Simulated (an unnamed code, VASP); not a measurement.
**One calculation of GaN, two programs**

```xyz
12
Lattice="2.2535 -2.2535 0.0000 2.2535 0.0000 -2.2535 10.5162 8.2629 8.2629" Properties=species:S:1:pos:R:3 pbc="T T T"
Ga    3.5677   -0.9393   -0.9393
Ga    8.0747    8.0747    8.0747
Ga    3.5677    1.3142    1.3142
Ga    8.0747    3.5677    3.5677
Ga    3.5677    3.5677    3.5677
Ga    8.0747    5.8212    5.8212
N     6.9480    2.4410    2.4410
N     6.9480    0.1875    0.1875
N     6.9480    4.6945    4.6945
N    11.4550    6.9480    6.9480
N     6.9480    6.9480    6.9480
N     2.4410    0.1875    0.1875
```

Alike in both runs: task single point; functional PBE; k mesh 10 × 10 × 2; occupations gaussian, width 0.05 eV; no spin polarisation.

|  | VASP | unnamed code |
| --- | --- | --- |
| version | VASP 6.6.1 | unnamed code |
| potentials or method | VASP PAW PBE potentials, release 64 (Ga_d, N), cutoff 520 eV | scalar-relativistic, plane waves, PAW |
| valence electrons in the cell | 108 | 108 |

|  | VASP | unnamed code | unnamed code less VASP |
| --- | --- | --- | --- |
| gap on the k mesh at the Fermi level (eV) | 0.82 | 0.82 | -0.005 |
| least direct gap on the mesh (eV) | 0.83 | 0.83 | -0.005 |
| pressure (GPa) | 5.3 | 5.2 | -0.06 |
| traceless stress, the component that is largest in VASP (GPa) | 3.04 | 3.06 | +0.013 |
| rms of the force components (eV/Å) | 0.246 | 0.246 | -0.0004 |

Atom by atom the forces differ by 0.003 eV/Å (rms over components). The functional is the same, so the differences come from potentials, cutoffs and numerics.

Cost of the runs:

|  | VASP | unnamed code |
| --- | --- | --- |
| wall time | not given | 9.5 s |
| run on | 1 core | 2 threads |
| processor | Intel Xeon Platinum 8488C (Sapphire Rapids) | AMD EPYC 9R45 (Zen 5) |
| launch command | `mpirun -np 1 vasp_std > vasp.out` | `dft run input.yaml --threads 2 --pin off --max-ram 5120MiB --backend cpu --events-out ev --progress --plain --runs-dir out` |

Each run was timed once on a shared host, so it is rough. A run may also have computed things that aren't shown. The unnamed code was a development build. These times show the scale of the cost.
